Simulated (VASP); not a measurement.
Write the native input for VASP 6.6.1 that does the following.

```yaml
Task: single point
Functional: PBE
Potentials_or_basis: VASP PAW PBE potentials, release 64 (Fe)
Cutoff: 600 eV
k_mesh: 21 × 21 × 21
Occupations: fermi-dirac, width 0.1 eV
Spin: collinear spin, ferromagnetic start
Starting_moments: "[2.5] μB"
Dipole_correction: no
Further_INCAR_settings: ALGO = Normal; EDIFF = 1e-06; NBANDS = 14
```

The structure of Fe lies in POSCAR:

```
Fe
1.0
   -1.2448978255      1.2448978255      1.2448978255
    1.2448978255     -1.2448978255      1.2448978255
    1.2448978255      1.2448978255     -1.2448978255
Fe
1
Direct
    0.0000000000      0.0000000000      0.0000000000
```

These files were run (other wordings do the same):

INCAR

```
SYSTEM = Fe
ALGO     = Normal         ! electronic algorithm
EDIFF    = 1E-6           ! SCF threshold, eV
ENCUT    = 600            ! plane-wave cutoff, eV
GGA      = PE             ! functional
GGA_COMPAT= .FALSE.      
ISIF     = 2              ! what is computed and relaxed
ISMEAR   = -1             ! smearing method
ISPIN    = 2              ! spin polarisation
LASPH    = .TRUE.         ! aspherical terms in the spheres
LCHARG   = .FALSE.        ! write CHGCAR
LMAXMIX  = 4              ! l up to which the mixer works
LORBIT   = 11             ! projections on sites
LREAL    = .FALSE.        ! projectors in reciprocal space
LWAVE    = .FALSE.        ! write WAVECAR
MAGMOM   = 2.5            ! initial moments
NBANDS   = 14             ! bands
NELM     = 200            ! most SCF steps
PREC     = Accurate       ! precision mode
SIGMA    = 0.1            ! smearing width, eV
```

KPOINTS

```
k-points
0
G
  21 21 21
  0 0 0
```

Potentials or basis: VASP PAW PBE potentials, release 64 (Fe).

Launch:

```sh
$ cat potpaw_PBE.64/Fe/POTCAR > POTCAR
$ mpirun -np 1 vasp_std > vasp.out
```

Results of the run:

- Pressure: 181.2 GPa
- Net moment: 1.36 μB per cell
- Site moments: Fe +1.31 μB

Caveat: the cell stands under pressure.

It took 74 s on 1 thread of Intel Xeon 8481C, with other jobs on the host, peak memory 0.17 GiB.
